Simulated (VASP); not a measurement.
Al3InN4:

```
CELL_PARAMETERS angstrom
-3.22025 0.00000 0.00000
0.00000 5.57764 0.00000
1.61013 -2.78882 -5.16225
ATOMIC_POSITIONS crystal
In 0.00000 0.33333 0.00000
Al 0.50000 0.83333 0.00000
Al 0.75000 0.41667 0.50000
Al 0.25000 0.91667 0.50000
N 0.80900 0.14233 0.61800
N 0.30900 0.64233 0.61800
N 0.55900 0.22567 0.11800
N 0.05900 0.72567 0.11800
```

* Program: VASP 6.6.1
* Task: relaxation of cell and atoms
* Functional: LDA
* Potentials or basis: VASP PAW LDA potentials, release 64 (In_d, Al, N)
* Cutoff: 600 eV
* k mesh: 6 × 6 × 6
* Occupations: gaussian, width 0.1 eV
* Spin: no spin polarisation

At the start: pressure 1.2 GPa; volume 11.59 Å³/atom.

**Question.** How do energy, volume and symmetry change on relaxing?

**Answer.** Over 12 steps the energy falls by 135.5 meV/atom and the volume is 11.38 Å³/atom (-1.8 %); space group Cm (No. 8, to 0.1 Å) before and after.

The path:
| step | energy change (eV) | largest force (eV/Å) | pressure (GPa) | volume (Å³) |
| --- | --- | --- | --- | --- |
| 1 | 0.0000 | 4.9917 | 1.20 | 92.72 |
| 2 | -0.8732 | 1.5090 | -5.21 | 93.89 |
| 3 | -1.0004 | 0.4779 | -4.69 | 93.56 |
| 4 | -1.0384 | 0.2946 | 3.92 | 89.32 |
| 5 | -1.0568 | 0.3155 | 0.61 | 90.83 |
| 6 | -1.0697 | 0.2414 | 0.21 | 90.97 |
| 7 | -1.0714 | 0.3688 | 0.00 | 91.04 |
| 8 | -1.0801 | 0.1328 | -0.21 | 91.14 |
| 9 | -1.0811 | 0.1315 | -0.31 | 91.18 |
| 10 | -1.0827 | 0.0849 | 0.22 | 90.92 |
| 11 | -1.0828 | 0.0899 | 0.32 | 90.87 |
| 12 | -1.0837 | 0.0413 | -0.03 | 91.02 |

Final structure:
```
CELL_PARAMETERS angstrom
-3.18165 0.00000 0.00000
0.00000 5.53238 0.01430
1.59082 -2.77946 -5.17803
ATOMIC_POSITIONS crystal
In 0.99771 0.32835 0.99542
Al 0.50062 0.83729 0.00124
Al 0.75380 0.41993 0.50759
Al 0.24331 0.91032 0.48662
N 0.79433 0.12431 0.58865
N 0.31154 0.64886 0.62309
N 0.57447 0.21587 0.14894
N 0.06022 0.75107 0.12045
```

Caveat: the relaxation stopped at a loose force limit of 0.05 eV/Å, so its end isn't a converged minimum.

Cost: the LDA cell relaxation behind this (8 atoms in its input) took 16 min on one MPI rank of AMD EPYC 9R45 (Zen 5). The command was `mpirun -np 1 vasp_std > vasp.out`. The host was shared with other jobs, which can slow a run.
